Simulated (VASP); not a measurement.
Mg16O15 (a cell with a defect): single point with PBE

System: Mg16O15 (a cell with a defect).

```xyz
31
Lattice="-4.2544 4.2544 4.2544 4.2544 -4.2544 4.2544 4.2544 4.2544 -4.2544" Properties=species:S:1:pos:R:3 pbc="T T T"
Mg   -0.0448    0.0451    0.0503
Mg    4.2607    2.1165   -2.1299
Mg    4.2899    0.0621    0.0673
Mg    4.2608   -2.1345    2.1210
Mg    2.1381    4.2683   -2.1461
Mg    2.1181    2.3343   -0.2121
Mg    2.1184   -0.2168    2.3389
Mg    2.1382   -2.1508    4.2729
Mg    0.0064    4.2555    0.0023
Mg   -0.0448    2.0718    2.0771
Mg    0.0063   -0.0023    4.2600
Mg    4.2900    2.0548    2.0601
Mg   -2.1233    4.2215    1.9837
Mg   -2.1233    1.9788    4.2265
Mg    2.1311    4.3929    2.1550
Mg    2.1311    2.1501    4.3977
O     2.1369    2.0460   -2.1282
O     2.2020    1.0585    1.0636
O     2.1369   -2.1332    2.0506
O     6.3860   -0.0427   -0.0374
O    -0.0757    2.1534   -0.0312
O    -0.0758   -0.0361    2.1583
O     4.3691    2.1705   -0.0484
O     4.3693   -0.0533    2.1754
O    -2.1228    2.1596    2.1649
O     2.1369    4.2503    0.0761
O     2.1369    0.0716    4.2553
O     0.0052    6.4137   -0.0360
O     0.0052    4.2123    2.1631
O     0.0052    2.1581    4.2172
O     0.0052   -0.0409    6.4186
```

```json
{
 "Program": "VASP 6.6.1",
 "Task": "single point",
 "Functional": "PBE",
 "Potentials or basis": "VASP PAW PBE potentials, release 64 (Mg, O)",
 "Cutoff": "520 eV",
 "k mesh": "1 × 1 × 1, shifted",
 "Occupations": "fermi-dirac, width 0.01 eV",
 "Spin": "no spin polarisation",
 "Dipole correction": "no",
 "Charge": "2",
 "Further INCAR settings": "LREAL = Auto; ALGO = Normal; EDIFF = 1e-06; NBANDS = 82; NELECT = 120.0"
}
```

```json
{"Largest force": "0.052 eV/Å"}
```

Forces in eV/Å, atoms in the order of the input:
```
Mg  -0.032  0.009  0.004
Mg  -0.003 -0.001  0.011
Mg   0.034  0.016  0.010
Mg  -0.004  0.007  0.005
Mg  -0.001  0.001 -0.001
Mg  -0.017  0.022 -0.022
Mg  -0.018 -0.034  0.035
Mg  -0.003 -0.003  0.003
Mg  -0.004 -0.003 -0.006
Mg  -0.032 -0.004 -0.009
Mg  -0.004 -0.009  0.000
Mg   0.034 -0.010 -0.015
Mg   0.000  0.010 -0.015
Mg   0.000 -0.016  0.008
Mg   0.001  0.015 -0.008
Mg   0.000 -0.007  0.016
O    0.001  0.000 -0.002
O    0.006  0.006 -0.008
O    0.002  0.003  0.005
O   -0.004  0.016  0.013
O    0.023  0.002 -0.002
O    0.025  0.000  0.001
O   -0.009  0.005 -0.004
O   -0.013 -0.005  0.004
O   -0.002 -0.013 -0.016
O    0.000  0.001 -0.001
O    0.001 -0.007 -0.003
O    0.005 -0.002 -0.003
O    0.004  0.002  0.002
O    0.005  0.003  0.001
O    0.005 -0.002 -0.003
```

Levels at points of the mesh, in eV from the Fermi level:
| k point | band 58 | band 59 | band 60 | band 61 | band 62 | band 63 |
| --- | --- | --- | --- | --- | --- | --- |
| (0.25, 0.25, 0.25) | -1.21 | -0.94 | -0.26 | 2.91 | 3.84 | 5.58 |

Run time: 120 s on 1 thread of Intel Xeon 8481C, with other jobs on the host, peak memory 0.4 GiB.

Caveat: the k points lie up to 1.04 Å⁻¹ apart, too coarse for converged energies, forces and pressures; the cell carries a net charge on a neutralising background, which shifts energy and pressure; the cell is charged against a uniform background, so pressure and absolute levels hang on convention.
